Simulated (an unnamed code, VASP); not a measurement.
Nb: VASP beside the unnamed code

```
CELL_PARAMETERS angstrom
0.00000 2.23274 1.89783
2.23274 0.00000 1.89783
2.23274 2.23274 0.00000
ATOMIC_POSITIONS crystal
Nb 0.00000 0.00000 0.00000
```

Alike in both runs: task single point; functional PBEsol; k mesh 22 × 22 × 22; occupations gaussian, width 0.15 eV; no spin polarisation.

|  | VASP | unnamed code |
| --- | --- | --- |
| version | VASP 6.6.1 | unnamed code |
| potentials or method | VASP PAW PBE potentials, release 64 (Nb_sv) | scalar-relativistic, plane waves, PAW |
| plane-wave cutoff (eV) | 520 | 420 |
| valence electrons in the cell | 13 | 13 |

The unnamed code gave:

```
gap on the k mesh at the Fermi level (eV)                     : none
pressure (GPa)                                                : -9.9
traceless stress, the component that is largest in VASP (GPa) : -11.46
```

What did VASP give for the same quantities?

gap on the k mesh at the Fermi level (eV): none; pressure (GPa): -10.2; traceless stress, the component that is largest in VASP (GPa): -11.40.

VASP's potentials were made for PBE, not for PBEsol. A gap of «none» marks a metal or a gap that the smearing closes. The functional is the same, so the differences come from potentials, cutoffs and numerics.

Time and hardware:

|  | VASP | unnamed code |
| --- | --- | --- |
| wall time | not given | 9.8 s |
| run on | 1 core | 1 thread |
| processor | Intel Xeon Platinum 8488C (Sapphire Rapids) | Arm Neoverse V1 |
| launch command | `mpirun -np 1 vasp_std > vasp.out` | `dft run input.yaml --threads 1 --pin off --max-ram 2560MiB --backend cpu --events-out ev --progress --plain --runs-dir out` |

Each run was timed once on a host shared with other jobs, which can slow it. A time includes anything else that the run computed. The unnamed code was a development build.
